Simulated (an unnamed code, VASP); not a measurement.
# TiAl2 in VASP and in the unnamed code

```xyz
6
Lattice="1.9503 -6.0263 0.0000 1.9503 6.0263 0.0000 0.0000 0.0000 3.8533" Properties=species:S:1:pos:R:3 pbc="T T T"
Ti    1.9503   -1.8828    0.0000
Ti    1.9503    1.8828    0.0000
Al    0.0000    0.0000    0.0000
Al    1.9503   -3.9423    1.9266
Al    1.9503    3.9423    1.9266
Al    1.9503    0.0000    1.9266
```

Change from the starting cell: strain -0.0300 x Voigt [0, 0, 1, 0, 0, 0], atoms carried along.

Alike in both runs: task single point; functional PBEsol; k mesh 14 × 14 × 12; occupations gaussian, width 0.15 eV; no spin polarisation.

```csv
,VASP,unnamed code
version,VASP 6.6.1,unnamed code
potentials or method,"VASP PAW PBE potentials, release 64 (Ti_sv, Al)","scalar-relativistic, plane waves, PAW"
plane-wave cutoff (eV),520,420
valence electrons in the cell,36,36
```

```csv
,VASP,unnamed code,unnamed code less VASP
gap on the k mesh at the Fermi level (eV),none,none,-
pressure (GPa),3.8,3.7,-0.11
"traceless stress, the component that is largest in VASP (GPa)",2.62,2.63,+0.010
rms of the force components (eV/Å),0.016,0.017,+0.0010
```

VASP's potentials were made for PBE, not for PBEsol. Atom by atom the forces differ by 0.002 eV/Å (rms over components). A gap of «none» marks a metal or a gap that the smearing closes.

Cost of the runs:

|  | VASP | unnamed code |
| --- | --- | --- |
| wall time | not given | 105 s |
| run on | 1 core | 1 thread |
| processor | AMD EPYC 9R45 (Zen 5) | Intel Xeon at 2.5 GHz (Skylake/Cascade Lake) |
| launch command | `mpirun -np 1 vasp_std > vasp.out` | `dft run input.yaml --threads 1 --pin off --max-ram 2560MiB --backend cpu --events-out ev --progress --plain --runs-dir out` |

Each time is that of a single run on a host shared with other jobs, which can slow it. A run may also have computed things that aren't shown. The unnamed code was a development build.
